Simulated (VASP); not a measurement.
# KF (Fm-3m) in VASP: single point with LDA

Aim: the single point of KF with LDA.

Program: VASP 6.6.1. These are calculated values, not measurements. Logs are shortened: lines on timing, memory, paths and dates and some standing lists are left out, and cuts for length are marked.

**1. The cell of the first run**

Symmetry: Fm-3m, No. 225, cubic system. Conventional cell: a = 5.344 Å, b = 5.344 Å, c = 5.344 Å, α = 90.00°, β = 90.00°, γ = 90.00°. Within 3.5 Å of K (site symmetry m-3m) lie 6 F at 2.67 Å. F (site symmetry m-3m) has 6 K at 2.67 Å within 3.5 Å.

**2. Single point, LDA**

INCAR reads:

```
SYSTEM = KF
PREC = Accurate
ENCUT = 600
EDIFF = 1E-6
ISMEAR = 0
SIGMA = 0.01
LREAL = .FALSE.
LASPH = .TRUE.
NELM = 120
ALGO = Normal
ISIF = 2
LWAVE = .FALSE.
LCHARG = .TRUE.
GGA = CA
LELF = .TRUE.
LVHAR = .TRUE.
NBANDS = 15
GGA_COMPAT = .FALSE.
```

KPOINTS reads:

```
regular mesh
0
G
  6 6 6
  0 0 0
```

POSCAR reads:

```
KF
1.0
    0.0000000000      2.6718500000      2.6718500000
    2.6718500000      0.0000000000      2.6718500000
    2.6718500000      2.6718500000      0.0000000000
K F
1 1
Direct
    0.0000000000      0.0000000000      0.0000000000
    0.5000000000      0.5000000000      0.5000000000
```

Potentials or basis: VASP PAW LDA potentials, release 64 (K_sv, F).

Started as:

```bash
$ cat potpaw_LDA.64/K_sv/POTCAR potpaw_LDA.64/F/POTCAR > POTCAR
$ mpirun -np 1 vasp_std > vasp.out
```

OUTCAR:

```text
SYSTEM = KF
   PREC = Accurate
   ENCUT = 600
   EDIFF = 1E-6
   ISMEAR = 0
   LREAL = .FALSE.
   LASPH = .TRUE.
   NELM = 120
   ISIF = 2
   GGA = CA

 ion  position               nearest neighbor table
   1  0.000  0.000  0.000-   2 2.67   2 2.67   2 2.67   2 2.67   2 2.67   2 2.67
   2  0.500  0.500  0.500-   1 2.67   1 2.67   1 2.67   1 2.67   1 2.67   1 2.67

  LATTYP: Found a face centered cubic cell.
 ALAT       =     5.3437000000

  Lattice vectors:

 A1 = (   0.0000000000,   2.6718500000,   2.6718500000)
 A2 = (   2.6718500000,   0.0000000000,   2.6718500000)
 A3 = (   2.6718500000,   2.6718500000,   0.0000000000)

Analysis of symmetry for initial positions (statically):
=====================================================================
 Subroutine PRICEL returns:
 Original cell was already a primitive cell.

 Routine SETGRP: Setting up the symmetry group for a
 face centered cubic supercell.

 Subroutine GETGRP returns: Found 48 space group operations
 (whereof 48 operations were pure point group operations)
 out of a pool of 48 trial point group operations.

The static configuration has the point symmetry O_h .

Analysis of symmetry for dynamics (positions and initial velocities):
=====================================================================
 Subroutine PRICEL returns:
 Original cell was already a primitive cell.

 Routine SETGRP: Setting up the symmetry group for a
 face centered cubic supercell.

 Subroutine GETGRP returns: Found 48 space group operations
 (whereof 48 operations were pure point group operations)
 out of a pool of 48 trial point group operations.

The dynamic configuration has the point symmetry O_h .

 Subroutine INISYM returns: Found 48 space group operations
 (whereof 48 operations are pure point group operations),
 and found     1 'primitive' translations

----------------------------------------------------------------------------------------

                                     Primitive cell

  volume of cell :      38.1475

  direct lattice vectors                    reciprocal lattice vectors
     0.000000000  2.671850000  2.671850000    -0.187136254  0.187136254  0.187136254
     2.671850000  0.000000000  2.671850000     0.187136254 -0.187136254  0.187136254
     2.671850000  2.671850000  0.000000000     0.187136254  0.187136254 -0.187136254

  length of vectors
     3.778566507  3.778566507  3.778566507     0.324129500  0.324129500  0.324129500

  position of ions in fractional coordinates (direct lattice)
     0.000000000  0.000000000  0.000000000
     0.500000000  0.500000000  0.500000000

  ion indices of the primitive-cell ions
   primitive index   ion index
                 1           1
                 2           2

----------------------------------------------------------------------------------------

 KPOINTS: regular mesh

Automatic generation of k-mesh.
 Grid dimensions read from file:
 generate k-points for:    6    6    6

 Generating k-lattice:

  Cartesian coordinates                     Fractional coordinates (reciprocal lattice)
    -0.031189376  0.031189376  0.031189376     0.166666667  0.000000000  0.000000000
     0.031189376 -0.031189376  0.031189376     0.000000000  0.166666667  0.000000000
     0.031189376  0.031189376 -0.031189376     0.000000000  0.000000000  0.166666667

  Length of vectors
     0.054021583  0.054021583  0.054021583

  Shift w.r.t. Gamma in fractional coordinates (k-lattice)
     0.000000000  0.000000000  0.000000000

 Subroutine IBZKPT returns following result:
 ===========================================

 Found     16 irreducible k-points:

 Following reciprocal coordinates:
            Coordinates               Weight
  0.000000  0.000000  0.000000      1.000000
  0.166667  0.000000  0.000000      8.000000
  0.333333  0.000000  0.000000      8.000000
  0.500000  0.000000  0.000000      4.000000
  0.166667  0.166667  0.000000      6.000000
  0.333333  0.166667  0.000000     24.000000
[... 8 lines left out ...]
 -0.333333  0.333333  0.166667     24.000000
 -0.333333  0.500000  0.166667     12.000000
   k-points           NKPTS =     16   k-points in BZ     NKDIM =     16   number of bands    NBANDS=     15
   number of dos      NEDOS =    301   number of ions     NIONS =      2
   total plane-waves  NPLWV =  27000
   dimension x,y,z NGX =    30 NGY =   30 NGZ =   30
   dimension x,y,z NGXF=    60 NGYF=   60 NGZF=   60
   ions per type =               1   1
   NGX,Y,Z   is equivalent  to a cutoff of  13.20, 13.20, 13.20 a.u.
   NGXF,Y,Z  is equivalent  to a cutoff of  26.40, 26.40, 26.40 a.u.
 SYSTEM =  KF
   PREC   = accura    normal or accurate (medium, high low for compatibility)
   ISTART =      0    job   : 0-new  1-cont  2-samecut
   ICHARG =      2    charge: 1-file 2-atom 10-const
   ISPIN  =      1    spin polarized calculation?
   LNONCOLLINEAR =      F non collinear calculations
   LSORBIT =      F    spin-orbit coupling
   LASPH  =      T    aspherical Exc in radial PAW
   ENCUT  =  600.0 eV  44.10 Ry    6.64 a.u.   7.55  7.55  7.55*2*pi/ulx,y,z
   NELM   =    120;   NELMIN=  2; NELMDL= -5     # of ELM steps
   EDIFF  = 0.1E-05   stopping-criterion for ELM
   LREAL  =      F    real-space projection
   EDIFFG = 0.1E-04   stopping-criterion for IOM
   NSW    =      0    number of steps for IOM
   IBRION =     -1    ionic relax: 0-MD 1-quasi-New 2-CG
   NFREE  =      0    steps in history (QN), initial steepest desc. (CG)
   ISIF   =      2    stress and relaxation
   ISYM   =      2    0-nonsym 1-usesym 2-fastsym
   POTIM  = 0.5000    time-step for ionic-motion
   TEBEG  =    0.0;   TEEND  =   0.0 temperature during run
   PSTRESS=    0.0 pullay stress
   NELECT =      16.0000    total number of electrons
   NUPDOWN=      -1.0000    fix difference up-down
   EMIN   =  10.00;   EMAX   =-10.00  energy-range for DOS
   EFERMI =   0.00;   METHOD = LEGACY
   ISMEAR =     0;   SIGMA  =   0.01  broadening in eV -4-tet -1-fermi 0-gaus
   EFERMI_NEDOS =   21; number of points for ismear=-14 and -15
   IALGO  =     38    algorithm
   IMIX   =      4    mixing-type and parameters
     AMIX     =   0.40;   BMIX     =  1.00
     AMIX_MAG =   1.60;   BMIX_MAG =  1.00
  volume/ion in A,a.u.               =      19.07       128.72
  Fermi-wavevector in a.u.,A,eV,Ry     =   1.225442  2.315750 20.431978  1.501708
  Thomas-Fermi vector in A             =   2.360480
   LORBIT       =      0    0 simple, 1 ext, 2 COOP (PROOUT), +10 PAW based schemes
   GGA     = CA    functional components
   LHFCALC =     F    Hartree Fock is set to
   AEXX    =    0.0000 exact exchange contribution
   IVDW    =     0    specifies the selected vdW correction
   LEPSILON=     F    determine dielectric tensor
   LRPA    =     F    only Hartree local field effects (RPA)
 non-spin polarized calculation
 Gauss-broadening in eV      SIGMA  =   0.01
  energy-cutoff  :      600.00
  volume of cell :       38.15
 maximum number of plane-waves:      1303
   NGX = 15   NGY = 15   NGZ = 15

 number of electron      15.9999997 magnetization

 Free energy of the ion-electron system (eV)
  ---------------------------------------------------
  ext. energy  EPLUGINS =         0.00000000
  ---------------------------------------------------
  free energy    TOTEN  =        -9.03607252 eV

  energy without entropy =       -9.03607252  energy(sigma->0) =       -9.03607252

 E-fermi :  -3.1537     XC(G=0):  -9.1219

 val. band max:       -3.2341549907   @ k =   0.0000   0.0000   0.0000
 cond. band min:       2.5594796973   @ k =   0.0000   0.0000   0.0000
 fundamental gap:      5.7936346880
 Fermi energy:        -3.1537386903

 k-point     1 :       0.0000    0.0000    0.0000
  band No.  band energies     occupation
      1     -28.8636      2.00000
      2     -21.4515      2.00000
      3     -12.3363      2.00000
      4     -12.3363      2.00000
      5     -12.3363      2.00000
      6      -3.2342      2.00000
      7      -3.2342      2.00000
      8      -3.2342      2.00000
      9       2.5595      0.00000
     10       7.2822      0.00000
     11       7.2822      0.00000
     12       7.2822      0.00000
     13       9.0151      0.00000
     14       9.0151      0.00000
     15      13.1428      0.00000

 k-point     2 :       0.1667    0.0000    0.0000
  band No.  band energies     occupation
      1     -28.8377      2.00000
      2     -21.4757      2.00000
      3     -12.4107      2.00000
      4     -12.3462      2.00000
      5     -12.3462      2.00000
      6      -3.4857      2.00000
      7      -3.3286      2.00000
      8      -3.3286      2.00000
      9       3.3167      0.00000
     10       6.8462      0.00000
     11       7.6553      0.00000
     12       7.6553      0.00000
     13       9.2784      0.00000
     14       9.2784      0.00000
     15      14.4511      0.00000

 k-point     3 :       0.3333    0.0000    0.0000
  band No.  band energies     occupation
      1     -28.7853      2.00000
      2     -21.5247      2.00000
      3     -12.5571      2.00000
      4     -12.3656      2.00000
      5     -12.3656      2.00000
      6      -3.8998      2.00000
      7      -3.5108      2.00000
      8      -3.5108      2.00000
      9       4.8936      0.00000
     10       6.5581      0.00000
     11       8.4068      0.00000
     12       8.4068      0.00000
     13      10.1372      0.00000
     14      10.1372      0.00000
     15      14.3669      0.00000
[... 199 lines left out ...]
 k-point    15 :      -0.3333    0.3333    0.1667
  band No.  band energies     occupation
      1     -28.7394      2.00000
      2     -21.5105      2.00000
      3     -12.7179      2.00000
      4     -12.6663      2.00000
      5     -12.4234      2.00000
      6      -3.7382      2.00000
      7      -3.4721      2.00000
      8      -3.4505      2.00000
      9       6.0393      0.00000
     10       6.3641      0.00000
     11       8.0652      0.00000
     12       9.8899      0.00000
     13      10.4926      0.00000
     14      11.5695      0.00000
     15      12.1276      0.00000

 k-point    16 :      -0.3333    0.5000    0.1667
  band No.  band energies     occupation
      1     -28.7337      2.00000
      2     -21.4904      2.00000
      3     -12.8521      2.00000
      4     -12.6622      2.00000
      5     -12.4631      2.00000
      6      -3.5693      2.00000
      7      -3.4314      2.00000
      8      -3.3554      2.00000
      9       5.4194      0.00000
     10       7.0785      0.00000
     11       7.5478      0.00000
     12      10.1936      0.00000
     13      11.0524      0.00000
     14      11.5835      0.00000
     15      11.9727      0.00000

------------------------ aborting loop because EDIFF is reached ----------------------------------------

  FORCE on cell =-STRESS in cart. coord.  units (eV):
  Direction    XX          YY          ZZ          XY          YZ          ZX
  --------------------------------------------------------------------------------------
  -------------------------------------------------------------------------------------
  Total       -0.8200340     -0.8200340     -0.8200340     -0.0000000     -0.0000000      0.0000000
  in kB      -34.4410361    -34.4410361    -34.4410361     -0.0000000     -0.0000000      0.0000000
  external PRESSURE =     -34.4410361 kB  Pullay stress =       0.0000000 kB

 VOLUME and BASIS-vectors are now :
 -----------------------------------------------------------------------------
  energy-cutoff  :      600.00
  volume of cell :       38.15
      direct lattice vectors                 reciprocal lattice vectors
     0.000000000  2.671850000  2.671850000    -0.187136254  0.187136254  0.187136254
     2.671850000  0.000000000  2.671850000     0.187136254 -0.187136254  0.187136254
     2.671850000  2.671850000  0.000000000     0.187136254  0.187136254 -0.187136254

 POSITION                                       TOTAL-FORCE (eV/Angst)
 -----------------------------------------------------------------------------------
      0.00000      0.00000      0.00000         0.000000      0.000000      0.000000
      2.67185      2.67185      2.67185         0.000000      0.000000     -0.000000
 -----------------------------------------------------------------------------------
    total drift:                                0.000000      0.000000      0.000000

  FREE ENERGIE OF THE ION-ELECTRON SYSTEM (eV)
  ---------------------------------------------------
  free  energy   TOTEN  =        -9.0360725158 eV

  energy  without entropy=       -9.0360725158  energy(sigma->0) =       -9.03607252
```

It took 22 s on 1 thread of Intel Xeon 8259CL, shared host; peak memory 0.15 GiB.

What came out:

```yaml
Free_energy: -9.0361 eV
Pressure: -3.4 GPa
Band_gap_on_the_k_mesh: 5.79 eV
```

Levels at points of the mesh, in eV from the valence-band top:
| k point | band 6 | band 7 | band 8 | band 9 | band 10 | band 11 |
| --- | --- | --- | --- | --- | --- | --- |
| (0.00, 0.00, 0.00) | 0.00 | 0.00 | 0.00 | 5.79 | 10.52 | 10.52 |
| (0.50, 0.00, 0.00) | -0.84 | -0.36 | -0.36 | 8.78 | 10.22 | 11.97 |
| (0.50, 0.50, 0.00) | -0.21 | -0.06 | -0.06 | 7.90 | 10.11 | 11.40 |

Caveat: the cell stands under tension.
